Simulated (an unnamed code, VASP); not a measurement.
Sn in VASP and in the unnamed code

```
Sn
1.0
    -2.85194    2.85194    1.59930
     2.85194   -2.85194    1.59930
     2.85194    2.85194   -1.59930
Sn
2
Direct
  0.75000 0.25000 0.50000
  0.00000 0.00000 0.00000
```

Change from the starting cell: strain -0.0300 x Voigt [1, 1, 0, 0, 0, 0], atoms carried along.

Alike in both runs: task single point; functional PBEsol; k mesh 16 × 16 × 16; occupations gaussian, width 0.15 eV; no spin polarisation.

|  | VASP | unnamed code |
| --- | --- | --- |
| version | VASP 6.6.1 | unnamed code |
| potentials or method | VASP PAW PBE potentials, release 64 (Sn_d) | scalar-relativistic, plane waves, PAW |
| plane-wave cutoff (eV) | 520 | 420 |
| valence electrons in the cell | 28 | 28 |

```csv
,VASP,unnamed code,unnamed code less VASP
gap on the k mesh at the Fermi level (eV),none,none,-
pressure (GPa),2.1,2.1,+0.02
"traceless stress, the component that is largest in VASP (GPa)",-1.84,-1.83,+0.010
```

VASP's potentials were made for PBE, not for PBEsol. A gap of «none» marks a metal or a gap that the smearing closes. With one functional, cell and mesh, what is left measures potentials, basis and numerics.

How long it took:

|  | VASP | unnamed code |
| --- | --- | --- |
| wall time | not given | 17 s |
| run on | 1 core | 1 thread |
| processor | Intel Xeon Platinum 8259CL (Skylake/Cascade Lake) | Intel Xeon Platinum 8488C (Sapphire Rapids) |
| launch command | `mpirun -np 1 vasp_std > vasp.out` | `dft run input.yaml --threads 1 --pin off --max-ram 2560MiB --backend cpu --events-out ev --progress --plain --runs-dir out` |

Each time is that of a single run on a host shared with other jobs, which can slow it. A time includes anything else that the run computed. The unnamed code was a development build.
